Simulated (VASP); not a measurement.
Wanted: the native input for a VASP 6.6.1 run.

```
Task                   : single point
Functional             : PBEsol
Potentials or basis    : VASP PAW PBE potentials, release 64 (Al, Au)
Cutoff                 : 500 eV
k mesh                 : 4 × 4 × 4
Occupations            : methfessel-paxton, width 0.1 eV
Spin                   : no spin polarisation
Dipole correction      : no
Further INCAR settings : ALGO = Normal; EDIFF = 1e-06; NBANDS = 16
```

The structure of Al2Au lies in POSCAR:

```
Al2Au
1.0
    0.0000000000      3.0000000000      3.0000000000
    3.0000000000      0.0000000000      3.0000000000
    3.0000000000      3.0000000000      0.0000000000
Al Au
2 1
Direct
    0.2552252156      0.2500965130      0.2513428574
    0.7470957543      0.7433681231      0.7522785040
   -0.0003179393      0.0008952499     -0.0004960736
```

These files were run (other wordings do the same):

INCAR

```
  ALGO = Normal
  EDIFF = 1E-6
  ENCUT = 500
  GGA = PS
  GGA_COMPAT = F
  ISIF = 2
  ISMEAR = 1
  LASPH = T
  LCHARG = F
  LREAL = F
  LWAVE = F
  NBANDS = 16
  NELM = 120
  PREC = Accurate
  SIGMA = 0.1
```

KPOINTS

```
k-points
0
Gamma
  4 4 4
```

Potentials or basis: VASP PAW PBE potentials, release 64 (Al, Au).

Launch:

```bash
$ cat potpaw_PBE.64/Al/POTCAR potpaw_PBE.64/Au/POTCAR > POTCAR
$ mpirun -np 1 vasp_std > vasp.out
```

Results of the run:

The pressure is -0.7 GPa. The largest force is 0.135 eV/Å and the band gap on the k mesh is zero (an odd number of electrons rules out a gap without spin polarisation).

Caveat: the k points lie up to 0.45 Å⁻¹ apart, too coarse for converged energies and pressures of a metal; the PAW data sets were made with another functional, which shifts forces and pressure a little; spin-orbit coupling is left out, which moves the levels of the heavy elements.

Wall time 17 s on 1 thread of Intel Xeon 8481C, on a shared host, peak memory 0.19 GiB.
